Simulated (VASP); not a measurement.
# AlAs (F-43m) in VASP: a series of runs

AlAs is run at these levels: PBEsol, revPBE+D4, PBE; tasks: single point.

Program: VASP 6.6.1. These are calculated values, not measurements. Logs are shortened: lines on timing, memory, paths and dates and some standing lists are left out, and cuts for length are marked.

## (1) The cell of the first run

The structure is cubic, space group F-43m (No. 216). The conventional cell has a = 5.661 Å, b = 5.661 Å, c = 5.661 Å, α = 90.00°, β = 90.00°, γ = 90.00°. As (site symmetry -43m) has 4 Al at 2.45 Å within 3.2 Å. Al (site symmetry -43m) has 4 As at 2.45 Å within 3.2 Å.

## (2) Single point, PBEsol

INCAR reads:

```
ALGO = Normal ; EDIFF = 1E-6
ENCUT = 500 ; GGA = PS
GGA_COMPAT = F ; ISIF = 2
ISMEAR = 0 ; LASPH = T
LCHARG = F ; LREAL = F
LWAVE = F ; NBANDS = 11
NELM = 120 ; PREC = Accurate
SIGMA = 0.1
```

KPOINTS reads:

```
k-points
0
Gamma
  8 8 8
```

POSCAR reads:

```
AlAs
1.0
    0.0000000000      2.8304000000      2.8304000000
    2.8304000000      0.0000000000      2.8304000000
    2.8304000000      2.8304000000      0.0000000000
As Al
1 1
Direct
    0.2500000000      0.2500000000      0.2500000000
    0.0000000000      0.0000000000      0.0000000000
```

Potentials or basis: VASP PAW PBE potentials, release 64 (As, Al).

The run is started by

```sh
$ cat potpaw_PBE.64/As/POTCAR potpaw_PBE.64/Al/POTCAR > POTCAR
$ mpirun -np 1 vasp_std > vasp.out
```

OUTCAR:

```text
EDIFF = 1E-6
   ENCUT = 500
   GGA = PS
   ISIF = 2
   ISMEAR = 0
   LASPH = T
   LREAL = F
   NELM = 120
   PREC = Accurate

 ion  position               nearest neighbor table
   1  0.250  0.250  0.250-   2 2.45   2 2.45   2 2.45   2 2.45
   2  0.000  0.000  0.000-   1 2.45   1 2.45   1 2.45   1 2.45

  LATTYP: Found a face centered cubic cell.
 ALAT       =     5.6608000000

  Lattice vectors:

 A1 = (   0.0000000000,   2.8304000000,   2.8304000000)
 A2 = (   2.8304000000,   0.0000000000,   2.8304000000)
 A3 = (   2.8304000000,   2.8304000000,   0.0000000000)

Analysis of symmetry for initial positions (statically):
=====================================================================
 Subroutine PRICEL returns:
 Original cell was already a primitive cell.

 Routine SETGRP: Setting up the symmetry group for a
 face centered cubic supercell.

 Subroutine GETGRP returns: Found 24 space group operations
 (whereof 24 operations were pure point group operations)
 out of a pool of 48 trial point group operations.

The static configuration has the point symmetry T_d .

Analysis of symmetry for dynamics (positions and initial velocities):
=====================================================================
 Subroutine PRICEL returns:
 Original cell was already a primitive cell.

 Routine SETGRP: Setting up the symmetry group for a
 face centered cubic supercell.

 Subroutine GETGRP returns: Found 24 space group operations
 (whereof 24 operations were pure point group operations)
 out of a pool of 48 trial point group operations.

The dynamic configuration has the point symmetry T_d .

 Subroutine INISYM returns: Found 24 space group operations
 (whereof 24 operations are pure point group operations),
 and found     1 'primitive' translations

----------------------------------------------------------------------------------------

                                     Primitive cell

  volume of cell :      45.3496

  direct lattice vectors                    reciprocal lattice vectors
     0.000000000  2.830400000  2.830400000    -0.176653477  0.176653477  0.176653477
     2.830400000  0.000000000  2.830400000     0.176653477 -0.176653477  0.176653477
     2.830400000  2.830400000  0.000000000     0.176653477  0.176653477 -0.176653477

  length of vectors
     4.002790067  4.002790067  4.002790067     0.305972797  0.305972797  0.305972797

  position of ions in fractional coordinates (direct lattice)
     0.250000000  0.250000000  0.250000000
     0.000000000  0.000000000  0.000000000

  ion indices of the primitive-cell ions
   primitive index   ion index
                 1           1
                 2           2

----------------------------------------------------------------------------------------

 KPOINTS: k-points

Automatic generation of k-mesh.
 Grid dimensions read from file:
 generate k-points for:    8    8    8

 Generating k-lattice:

  Cartesian coordinates                     Fractional coordinates (reciprocal lattice)
    -0.022081685  0.022081685  0.022081685     0.125000000  0.000000000  0.000000000
     0.022081685 -0.022081685  0.022081685     0.000000000  0.125000000  0.000000000
     0.022081685  0.022081685 -0.022081685     0.000000000  0.000000000  0.125000000

  Length of vectors
     0.038246600  0.038246600  0.038246600

  Shift w.r.t. Gamma in fractional coordinates (k-lattice)
     0.000000000  0.000000000  0.000000000

 Subroutine IBZKPT returns following result:
 ===========================================

 Found     29 irreducible k-points:

 Following reciprocal coordinates:
            Coordinates               Weight
  0.000000  0.000000  0.000000      1.000000
  0.125000  0.000000  0.000000      8.000000
  0.250000  0.000000  0.000000      8.000000
  0.375000  0.000000  0.000000      8.000000
  0.500000  0.000000  0.000000      4.000000
  0.125000  0.125000  0.000000      6.000000
[... 16 lines left out ...]
  0.500000  0.250000  0.125000     48.000000
 -0.375000  0.250000  0.125000     24.000000
 [... further k-points ...]
   k-points           NKPTS =     29   k-points in BZ     NKDIM =     29   number of bands    NBANDS=     11
   number of dos      NEDOS =    301   number of ions     NIONS =      2
   total plane-waves  NPLWV =  27000
   dimension x,y,z NGX =    30 NGY =   30 NGZ =   30
   dimension x,y,z NGXF=    60 NGYF=   60 NGZF=   60
   ions per type =               1   1
   NGX,Y,Z   is equivalent  to a cutoff of  12.46, 12.46, 12.46 a.u.
   NGXF,Y,Z  is equivalent  to a cutoff of  24.92, 24.92, 24.92 a.u.
 SYSTEM =  unknown system
   PREC   = accura    normal or accurate (medium, high low for compatibility)
   ISTART =      0    job   : 0-new  1-cont  2-samecut
   ICHARG =      2    charge: 1-file 2-atom 10-const
   ISPIN  =      1    spin polarized calculation?
   LNONCOLLINEAR =      F non collinear calculations
   LSORBIT =      F    spin-orbit coupling
   LASPH  =      T    aspherical Exc in radial PAW
   ENCUT  =  500.0 eV  36.75 Ry    6.06 a.u.   7.30  7.30  7.30*2*pi/ulx,y,z
   NELM   =    120;   NELMIN=  2; NELMDL= -5     # of ELM steps
   EDIFF  = 0.1E-05   stopping-criterion for ELM
   LREAL  =      F    real-space projection
   EDIFFG = 0.1E-04   stopping-criterion for IOM
   NSW    =      0    number of steps for IOM
   IBRION =     -1    ionic relax: 0-MD 1-quasi-New 2-CG
   NFREE  =      0    steps in history (QN), initial steepest desc. (CG)
   ISIF   =      2    stress and relaxation
   ISYM   =      2    0-nonsym 1-usesym 2-fastsym
   POTIM  = 0.5000    time-step for ionic-motion
   TEBEG  =    0.0;   TEEND  =   0.0 temperature during run
   PSTRESS=    0.0 pullay stress
   NELECT =       8.0000    total number of electrons
   NUPDOWN=      -1.0000    fix difference up-down
   EMIN   =  10.00;   EMAX   =-10.00  energy-range for DOS
   EFERMI =   0.00;   METHOD = LEGACY
   ISMEAR =     0;   SIGMA  =   0.10  broadening in eV -4-tet -1-fermi 0-gaus
   EFERMI_NEDOS =   21; number of points for ismear=-14 and -15
   IALGO  =     38    algorithm
   IMIX   =      4    mixing-type and parameters
     AMIX     =   0.40;   BMIX     =  1.00
     AMIX_MAG =   1.60;   BMIX_MAG =  1.00
  volume/ion in A,a.u.               =      22.67       153.02
  Fermi-wavevector in a.u.,A,eV,Ry     =   0.918150  1.735052 11.469706  0.843000
  Thomas-Fermi vector in A             =   2.043199
   LORBIT       =      0    0 simple, 1 ext, 2 COOP (PROOUT), +10 PAW based schemes
   GGA     = PS    functional components
   LHFCALC =     F    Hartree Fock is set to
   AEXX    =    0.0000 exact exchange contribution
   IVDW    =     0    specifies the selected vdW correction
   LEPSILON=     F    determine dielectric tensor
   LRPA    =     F    only Hartree local field effects (RPA)
 non-spin polarized calculation
 Gauss-broadening in eV      SIGMA  =   0.10
  energy-cutoff  :      500.00
  volume of cell :       45.35
 maximum number of plane-waves:      1174
 NGX is ok and might be reduce to    30
   NGX = 15   NGY = 15   NGZ = 15

 number of electron       8.0000000 magnetization

 Free energy of the ion-electron system (eV)
  ---------------------------------------------------
  ext. energy  EPLUGINS =         0.00000000
  ---------------------------------------------------
  free energy    TOTEN  =       -10.06354133 eV

  energy without entropy =      -10.06354133  energy(sigma->0) =      -10.06354133

 E-fermi :   4.2667     XC(G=0):  -9.1956

 val. band max:        3.8021158761   @ k =   0.0000   0.0000   0.0000
 cond. band min:       5.1210175096   @ k =   0.5000   0.5000   0.0000
 fundamental gap:      1.3189016335
 Fermi energy:         4.2666942773

 k-point     1 :       0.0000    0.0000    0.0000
  band No.  band energies     occupation
      1      -8.0850      2.00000
      2       3.8021      2.00000
      3       3.8021      2.00000
      4       3.8021      2.00000
      5       5.7820      0.00000
      6       8.0651      0.00000
      7       8.0651      0.00000
      8       8.0651      0.00000
      9      12.5131      0.00000
     10      12.7925      0.00000
     11      12.7925      0.00000

 k-point     2 :       0.1250    0.0000    0.0000
  band No.  band energies     occupation
      1      -7.9315      2.00000
      2       2.3584      2.00000
      3       3.6404      2.00000
      4       3.6404      2.00000
      5       6.5416      0.00000
      6       8.3476      0.00000
      7       8.3476      0.00000
      8       8.4550      0.00000
      9      12.1634      0.00000
     10      12.1634      0.00000
     11      13.2420      0.00000

 k-point     3 :       0.2500    0.0000    0.0000
  band No.  band energies     occupation
      1      -7.5053      2.00000
      2       0.3923      2.00000
      3       3.3220      2.00000
      4       3.3220      2.00000
      5       6.3608      0.00000
      6       8.6820      0.00000
      7       8.6820      0.00000
      8      10.1822      0.00000
      9      12.0543      0.00000
     10      12.0543      0.00000
     11      13.0328      0.00000

 k-point     4 :       0.3750    0.0000    0.0000
  band No.  band energies     occupation
      1      -6.9531      2.00000
      2      -1.1621      2.00000
      3       3.0683      2.00000
      4       3.0683      2.00000
      5       6.0136      0.00000
      6       8.5544      0.00000
      7       8.5544      0.00000
      8      11.3699      0.00000
      9      13.3611      0.00000
     10      13.3611      0.00000
     11      13.4223      0.00000

 k-point     5 :       0.5000    0.0000    0.0000
  band No.  band energies     occupation
      1      -6.6574      2.00000
      2      -1.8011      2.00000
      3       2.9762      2.00000
      4       2.9762      2.00000
      5       5.8832      0.00000
      6       8.4334      0.00000
      7       8.4334      0.00000
      8      11.3796      0.00000
      9      14.8643      0.00000
     10      15.3065      0.00000
     11      15.3065      0.00000
[... 211 lines left out ...]
 k-point    21 :       0.5000    0.5000    0.0000
  band No.  band energies     occupation
      1      -6.1066      2.00000
      2      -1.6414      2.00000
      3       1.6157      2.00000
      4       1.6157      2.00000
      5       5.1210      0.00000
      6       6.0191      0.00000
      7      14.0841      0.00000
      8      14.0841      0.00000
      9      15.4709      0.00000
     10      16.3485      0.00000
     11      16.3485      0.00000

 k-point    22 :       0.3750    0.2500    0.1250
  band No.  band energies     occupation
      1      -7.1487      2.00000
      2       0.0204      2.00000
      3       1.8279      2.00000
      4       2.8196      2.00000
      5       7.3325      0.00000
      6       8.0360      0.00000
      7       9.0257      0.00000
      8      10.2973      0.00000
      9      11.9212      0.00000
     10      14.1788      0.00000
     11      15.7498      0.00000

 k-point    23 :       0.5000    0.2500    0.1250
  band No.  band energies     occupation
      1      -6.6517      2.00000
      2      -0.9970      2.00000
      3       1.2370      2.00000
      4       2.4327      2.00000
      5       7.4191      0.00000
      6       8.1975      0.00000
      7       9.5281      0.00000
      8      10.6228      0.00000
      9      13.0830      0.00000
     10      14.2869      0.00000
     11      15.8682      0.00000

 k-point    24 :      -0.3750    0.2500    0.1250
  band No.  band energies     occupation
      1      -6.3943      2.00000
      2      -1.4806      2.00000
      3       1.0854      2.00000
      4       2.2472      2.00000
      5       7.4132      0.00000
      6       7.9667      0.00000
      7      10.4456      0.00000
      8      11.3766      0.00000
      9      12.0995      0.00000
     10      14.7208      0.00000
     11      16.0009      0.00000

 [... further k-points ...]
[... 5 lines left out ...]
  --------------------------------------------------------------------------------------
  -------------------------------------------------------------------------------------
  Total        0.2316166      0.2316166      0.2316166      0.0000000      0.0000000     -0.0000000
  in kB        8.1828936      8.1828936      8.1828936      0.0000000      0.0000000     -0.0000000
  external PRESSURE =       8.1828936 kB  Pullay stress =       0.0000000 kB

 VOLUME and BASIS-vectors are now :
 -----------------------------------------------------------------------------
  energy-cutoff  :      500.00
  volume of cell :       45.35
      direct lattice vectors                 reciprocal lattice vectors
     0.000000000  2.830400000  2.830400000    -0.176653477  0.176653477  0.176653477
     2.830400000  0.000000000  2.830400000     0.176653477 -0.176653477  0.176653477
     2.830400000  2.830400000  0.000000000     0.176653477  0.176653477 -0.176653477

 POSITION                                       TOTAL-FORCE (eV/Angst)
 -----------------------------------------------------------------------------------
      1.41520      1.41520      1.41520        -0.000000     -0.000000      0.000000
      0.00000      0.00000      0.00000         0.000000      0.000000     -0.000000
 -----------------------------------------------------------------------------------
    total drift:                                0.000000      0.000000      0.000000

  FREE ENERGIE OF THE ION-ELECTRON SYSTEM (eV)
  ---------------------------------------------------
  free  energy   TOTEN  =       -10.0635413283 eV

  energy  without entropy=      -10.0635413283  energy(sigma->0) =      -10.06354133
```

It took 35 s on 1 thread of AMD EPYC 7R13, shared host; peak memory 0.14 GiB.

Results:

| Quantity | Value |
| --- | --- |
| Free energy | -10.0635 eV |
| Pressure | 0.8 GPa |
| Band gap on the k mesh | 1.32 eV, indirect (least direct gap 1.98 eV) |

Levels at points of the mesh, in eV from the valence-band top:
```tsv
k point	band 2	band 3	band 4	band 5	band 6	band 7
(0.00, 0.00, 0.00)	0.00	0.00	0.00	1.98	4.26	4.26
(0.50, 0.00, 0.00)	-5.60	-0.83	-0.83	2.08	4.63	4.63
(0.50, 0.50, 0.00)	-5.44	-2.19	-2.19	1.32	2.22	10.28
```

Caveat: the PAW data sets were made with another functional, which shifts forces and pressure a little. As with any semilocal functional, this PBEsol gap is likely too small.

## (3) Single point, revPBE+D4

This run uses another cell than the first one, of 23.58 Å³/atom, 1.040 times its volume.

INCAR reads:

```
SYSTEM = AlAs
  PREC = Accurate
  ENCUT = 500
  EDIFF = 1E-6
  ISMEAR = -1
  SIGMA = 0.1
  LREAL = .FALSE.
  LASPH = .TRUE.
  NELM = 120
  ALGO = Normal
  ISIF = 2
  LWAVE = .FALSE.
  LCHARG = .FALSE.
  GGA = RE
  IVDW = 13
  NBANDS = 11
  GGA_COMPAT = .FALSE.
```

KPOINTS reads:

```
regular mesh
0
G
  8 8 8
  0 0 0
```

POSCAR reads:

```
AlAs
1.0
    0.0000000000      2.8676463766      2.8676463766
    2.8676463766      0.0000000000      2.8676463766
    2.8676463766      2.8676463766      0.0000000000
As Al
1 1
Direct
    0.2500000000      0.2500000000      0.2500000000
    0.0000000000      0.0000000000      0.0000000000
```

Potentials or basis: VASP PAW PBE potentials, release 64 (As, Al).

The run is started by

```sh
$ cat potpaw_PBE.64/As/POTCAR potpaw_PBE.64/Al/POTCAR > POTCAR
$ mpirun -np 1 vasp_std > vasp.out
```

It took 33 s on 1 thread of AMD EPYC 7R13, shared host; peak memory 0.14 GiB.

The run converged. Its results:

* Free energy: -9.9904 eV
* Pressure: -3.2 GPa
* Band gap on the k mesh: 1.56 eV, indirect (least direct gap 1.85 eV)
* Dispersion energy per atom: -0.543 eV

Levels at points of the mesh, in eV from the valence-band top:
| k point | band 2 | band 3 | band 4 | band 5 | band 6 | band 7 |
| --- | --- | --- | --- | --- | --- | --- |
| (0.00, 0.00, 0.00) | 0.00 | 0.00 | 0.00 | 1.85 | 4.24 | 4.24 |
| (0.50, 0.00, 0.00) | -5.37 | -0.80 | -0.80 | 2.07 | 4.67 | 4.67 |
| (0.50, 0.50, 0.00) | -5.27 | -2.08 | -2.08 | 1.56 | 2.35 | 10.08 |

Caveat: the PAW data sets were made with another functional, which shifts forces and pressure a little. A k mesh can miss the band edges.

(Continued in part 2 of 2.)
